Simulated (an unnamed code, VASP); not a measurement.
## Sr: VASP beside the unnamed code

The input POSCAR:

```
Sr
1.0
   -2.3886250000      2.3886250000      2.4613750000
    2.3886250000     -2.3886250000      2.4613750000
    2.3886250000      2.3886250000     -2.4613750000
Sr
1
Direct
    0.0000000000      0.0000000000      0.0000000000
```

Contents of INCAR.step1:

```
PREC = Accurate
ENCUT = 520
ISMEAR = 0
SIGMA = 0.15
LREAL = F
LASPH = T
NELM = 80
NBANDS = 11
GGA = PE
ALGO = Normal
EDIFF = 1E-4
LWAVE = T
LCHARG = F
```

INCAR.step2

```
PREC = Accurate
ENCUT = 520
EDIFF = 1E-6
ISMEAR = 0
SIGMA = 0.15
LREAL = F
LASPH = T
NELM = 80
ALGO = Normal
ISIF = 2
LWAVE = F
LCHARG = T
METAGGA = R2SCAN
LMIXTAU = T
LELF = T
LVHAR = T
NBANDS = 11
ISTART = 1
```

File KPOINTS:

```
Automatic mesh
0
Gamma
  14 14 14
```

Input for the unnamed code:

```yaml
crystal:
  lattice:
    - [-2.388625, 2.388625, 2.461375]
    - [2.388625, -2.388625, 2.461375]
    - [2.388625, 2.388625, -2.461375]
  atoms:
    - { symbol: Sr, position: [0.0, 0.0, 0.0] }
basis:
  ecutwfc: 500
kpoints:
  mp_grid: { grid: [14, 14, 14] }
hamiltonian:
  xc: r2scan
scf:
  occupations: { method: gaussian, width: 0.15 }
output:
  forces: true
  stress: true
  eigenvalues: true
```

Change from the starting cell: strain -0.015 along x and y, +0.015 along z, atoms carried along.

Alike in both runs: task single point; functional r2SCAN; k mesh 14 × 14 × 14; occupations gaussian, width 0.15 eV; no spin polarisation.

```csv
,VASP,unnamed code
version,VASP 6.6.1,unnamed code
potentials or method,"VASP PAW PBE potentials, release 64 (Sr_sv)","scalar-relativistic, plane waves, PAW"
plane-wave cutoff (eV),520,500
valence electrons in the cell,10,10
```

```tsv
	VASP	unnamed code	unnamed code less VASP
gap on the k mesh at the Fermi level (eV)	none	none	-
pressure (GPa)	0.0	0.0	-0.01
```

VASP's potentials were made for PBE, not for r2SCAN. A gap of «none» marks a metal or a gap that the smearing closes.

How long it took:

- unnamed code: 20 s of wall time on 1 thread of an Arm Neoverse V1, started by `dft run input.yaml --threads 1 --pin off --max-ram 2560MiB --backend cpu --events-out ev --progress --plain --runs-dir out`.

Each time is that of a single run on a shared host, so it is rough. A time includes anything else that the run computed. The unnamed code was a development build. These times show the scale of the cost.
